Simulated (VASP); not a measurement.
Input of a VASP 6.6.1 run:

POSCAR

```
Co
1.0
    0.0000000000      2.2498725961      2.2498725961
    2.2498725961      0.0000000000      2.2498725961
    2.2498725961      2.2498725961      0.0000000000
Co
2
Direct
    0.0000000000      0.0000000000      0.0000000000
    0.5000000000      0.5000000000      0.5000000000
```

Contents of INCAR.step1:

```
SYSTEM = Co
PREC = Accurate ; ENCUT = 660
ISMEAR = -1 ; SIGMA = 0.1
LREAL = .False. ; LASPH = .True.
NELM = 200 ; ISPIN = 2
MAGMOM = 2.018 2.018 ; LMAXMIX = 4
NBANDS = 20 ; GGA = PE
ALGO = Normal ; EDIFF = 1E-5
LWAVE = .True. ; LCHARG = .False.
GGA_COMPAT = .False.
```

The input INCAR.step2:

```
SYSTEM = Co
PREC = Accurate ; ENCUT = 660
EDIFF = 1E-6 ; ISMEAR = -1
SIGMA = 0.1 ; LREAL = .False.
LASPH = .True. ; NELM = 200
ALGO = Normal ; ISIF = 2
LWAVE = .False. ; LCHARG = .False.
ISPIN = 2 ; MAGMOM = 2.018 2.018
LORBIT = 11 ; LMAXMIX = 4
METAGGA = R2SCAN ; LMIXTAU = .True.
NBANDS = 20 ; ISTART = 1
GGA_COMPAT = .False.
```

KPOINTS

```
regular mesh
0
Gamma
  6 6 6
  0 0 0
```

Potentials or basis: VASP PAW PBE potentials, release 64 (Co).

The run is started by

```sh
$ cat potpaw_PBE.64/Co/POTCAR > POTCAR
$ cp INCAR.step1 INCAR
$ mpirun -np 1 vasp_std > vasp.out
$ cp INCAR.step2 INCAR
$ mpirun -np 1 vasp_std > vasp.out
```

**Question.** Predict the net moment.

**Answer.** 3.73 μB per cell.

**Question.** Estimate the pressure.

**Answer.** 18.2 GPa.

**Question.** Predict the site moments.

**Answer.** Co +1.91 μB.

Caveat: the k points lie up to 0.40 Å⁻¹ apart; the PAW data sets were made with another functional, which shifts forces and pressure a little.

The r2SCAN single point behind this (2 atoms in its input) took 73 s of wall time on one MPI rank of Intel Xeon 8481C. The host was shared with other jobs.
